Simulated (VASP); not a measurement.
Input of a VASP 6.6.1 run:

File INCAR:

```
PREC = Accurate
ENCUT = 600
EDIFF = 1E-8
ISMEAR = -1
SIGMA = 0.1
LREAL = False
LASPH = True
NELM = 80
ALGO = Normal
ISIF = 3
LWAVE = False
LCHARG = False
GGA = PS
IBRION = 6
NFREE = 2
POTIM = 0.015
NSW = 1
```

File KPOINTS:

```
Automatic mesh
0
Gamma
  16 16 12
```

POSCAR

```
MgB2
1.0
    2.9951137153      0.0000000000      0.0000000000
   -1.4975568576      2.5938445646      0.0000000000
    0.0000000000      0.0000000000      3.3542978597
Mg B
1 2
Direct
    0.0000000000      0.0000000000      0.0000000000
    0.3333333333      0.6666666667      0.5000000000
    0.6666666667      0.3333333333      0.5000000000
```

Potentials or basis: VASP PAW PBE potentials, release 64 (Mg, B).

Run with:

```bash
$ cat potpaw_PBE.64/Mg/POTCAR potpaw_PBE.64/B/POTCAR > POTCAR
$ mpirun -np 1 vasp_std > vasp.out
```

(1) What does it give for the Voigt bulk modulus?

(2) Predict the highest phonon frequency at Γ.

Answers

(1) 212 GPa.

(2) 731 cm⁻¹.

Pressure term: the cell is under a pressure of 15.1 GPa, the mean of the first three numbers on the first "in kB" line of OUTCAR. With IBRION = 6, VASP's tables follow a convention in which the nine constants of the upper-left block (C11, C12, …, C33) lack the cell's pressure, while stability, moduli and sound speeds follow from the slopes of stress against strain, which include it. So 15.1 GPa was added to those nine, and the others, such as C44, are unchanged. That makes C11 533 GPa in place of 518, and the Voigt bulk modulus 212 GPa in place of 197.

Caveat: the cell is under stress, which shifts elastic constants; the PAW data sets were made with another functional, which shifts forces and pressure a little.

The PBEsol elastic-constant run behind this (3 atoms in its input) took 7.7 min (wall time) on one MPI rank of Intel Xeon 6975P-C (Granite Rapids). The host was shared with other jobs.
